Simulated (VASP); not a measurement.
Wanted: the native input for a VASP 6.6.1 run.

* Task: single point
* Functional: PBE
* Potentials or basis: VASP PAW PBE potentials, release 64 (Si, Cl)
* Cutoff: 500 eV
* k mesh: 6 × 6 × 6
* Occupations: gaussian, width 0.1 eV
* Spin: no spin polarisation
* Dipole correction: no
* Further INCAR settings: ALGO = Normal; EDIFF = 1e-06; NBANDS = 12

The structure of SiCl lies in POSCAR:

```
SiCl
1.0
    1.5305686961      0.8836742487      4.8751447357
   -1.5305686961      0.8836742487      4.8751447357
    0.0000000000     -1.7673484974      4.8751447357
Si Cl
1 1
Direct
    0.0000000000      0.0000000000      0.0000000000
    0.5000000000      0.5000000000      0.5000000000
```

The input as run:

INCAR

```
SYSTEM = SiCl
  PREC = Accurate
  ENCUT = 500
  EDIFF = 1E-6
  ISMEAR = 0
  SIGMA = 0.1
  LREAL = .False.
  LASPH = .True.
  NELM = 120
  ALGO = Normal
  ISIF = 2
  LWAVE = .False.
  LCHARG = .False.
  GGA = PE
  NBANDS = 12
  GGA_COMPAT = .False.
```

KPOINTS

```
Automatic mesh
0
Gamma
  6 6 6
  0 0 0
```

Potentials or basis: VASP PAW PBE potentials, release 64 (Si, Cl).

The run is started by

```console
$ cat potpaw_PBE.64/Si/POTCAR potpaw_PBE.64/Cl/POTCAR > POTCAR
$ mpirun -np 1 vasp_std > vasp.out
```

It gave:

* Pressure: -2.8 GPa
* Band gap on the k mesh: zero (an odd number of electrons rules out a gap without spin polarisation)

Caveat: the k points lie up to 0.40 Å⁻¹ apart, too coarse for converged energies and pressures of a metal; an odd number of electrons without spin polarisation forces a metal; a magnetic or distorted state may lie lower.

Run time: 35 s on 1 thread of Intel Xeon 8481C, on a shared host, peak memory 0.22 GiB.
